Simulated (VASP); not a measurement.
A run of VASP 6.6.1:

INCAR

```
SYSTEM = PrScO
ALGO     = Normal         ! electronic algorithm
EDIFF    = 1E-6           ! SCF threshold, eV
EDIFFG   = -0.01          ! ionic threshold
ENCUT    = 600            ! plane-wave cutoff, eV
GGA      = PE             ! functional
IBRION   = 2              ! ionic algorithm
ISIF     = 3              ! what is computed and relaxed
ISMEAR   = 0              ! smearing method
LASPH    = .TRUE.         ! aspherical terms in the spheres
LCHARG   = .FALSE.        ! write CHGCAR
LREAL    = .FALSE.        ! projectors in reciprocal space
LWAVE    = .FALSE.        ! write WAVECAR
NELM     = 80             ! most SCF steps
NSW      = 100            ! ionic steps
PREC     = Accurate       ! precision mode
SIGMA    = 0.1            ! smearing width, eV
```

Contents of KPOINTS:

```
k-points
0
G
  6 12 12
  0 0 0
```

File POSCAR:

```
PrScO
1.0
    5.6846462153      0.0000000000      0.0000000000
    0.0000000000      1.7650257120      3.1398974462
    0.0000000000     -1.7650257120      3.1398974462
Pr Sc O
1 1 1
Direct
    0.0000000000      0.0387917818      0.0387917818
    0.5000000000      0.7115819002      0.7115819002
    0.5000000000      0.0413315429      0.0413315429
```

Potentials or basis: VASP PAW PBE potentials, release 64 (Pr, Sc_sv, O).

The run is started by

```bash
$ cat potpaw_PBE.64/Pr/POTCAR potpaw_PBE.64/Sc_sv/POTCAR potpaw_PBE.64/O/POTCAR > POTCAR
$ mpirun -np 1 vasp_std > vasp.out
```

Hardware: 1 thread of Intel(R) Xeon(R) 6975P-C (Granite Rapids) (shared host).

**Question.** Estimate the wall time of this run.

**Answer.** Run time: 46 min on 1 thread of Intel(R) Xeon(R) 6975P-C (Granite Rapids), with other jobs on the host, peak memory 0.48 GiB. Counts: scf iterations 349, k points 172, ion steps 32.
